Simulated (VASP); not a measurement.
Here is a VASP 6.6.1 calculation.

The input INCAR:

```
SYSTEM = GeSb4Se
ALGO = Normal
EDIFF = 1E-6
ENCUT = 520
GGA = PE
ISIF = 2
ISMEAR = 0
LASPH = .TRUE.
LCHARG = .FALSE.
LREAL = .FALSE.
LWAVE = .FALSE.
NBANDS = 29
NELM = 100
PREC = Accurate
SIGMA = 0.1
```

Contents of KPOINTS:

```
k-points
0
G
  4 4 4
  0 0 0
```

POSCAR

```
GeSb4Se
1.0
    0.0000000000      4.3670283782      4.3670283782
    4.3670283782      0.0000000000      4.3670283782
    4.3670283782      4.3670283782      0.0000000000
Ge Sb Se
1 4 1
Direct
    0.0000000000      0.0000000000      0.0000000000
    0.8718576703      0.3760474432      0.3760474432
    0.3760474432      0.3760474432      0.3760474432
    0.3760474432      0.3760474432      0.8718576703
    0.3760474432      0.8718576703      0.3760474432
    0.7500000000      0.7500000000      0.7500000000
```

Potentials or basis: VASP PAW PBE potentials, release 64 (Ge_d, Sb, Se).

Command:

```sh
$ cat potpaw_PBE.64/Ge_d/POTCAR potpaw_PBE.64/Sb/POTCAR potpaw_PBE.64/Se/POTCAR > POTCAR
$ mpirun -np 1 vasp_std > vasp.out
```

Task: Estimate the band gap on the k mesh.

Result: Zero (bands 20 and 21 overlap by 0.48 eV).

Task: Estimate the pressure.

Result: -0.2 GPa.

Forces on the atoms (eV/Å):
```
Ge   0.000  0.000  0.000
Sb   0.032 -0.032 -0.032
Sb   0.032  0.032  0.032
Sb  -0.032 -0.032  0.032
Sb  -0.032  0.032 -0.032
Se   0.000  0.000  0.000
```

Caveat: spin-orbit coupling is left out, which moves the levels of the heavy elements.

Timing: the PBE single point behind this (6 atoms in its input) took 33 s (wall time) on one MPI rank of Intel Xeon 6975P-C (Granite Rapids). The host was shared, so the time is rough.
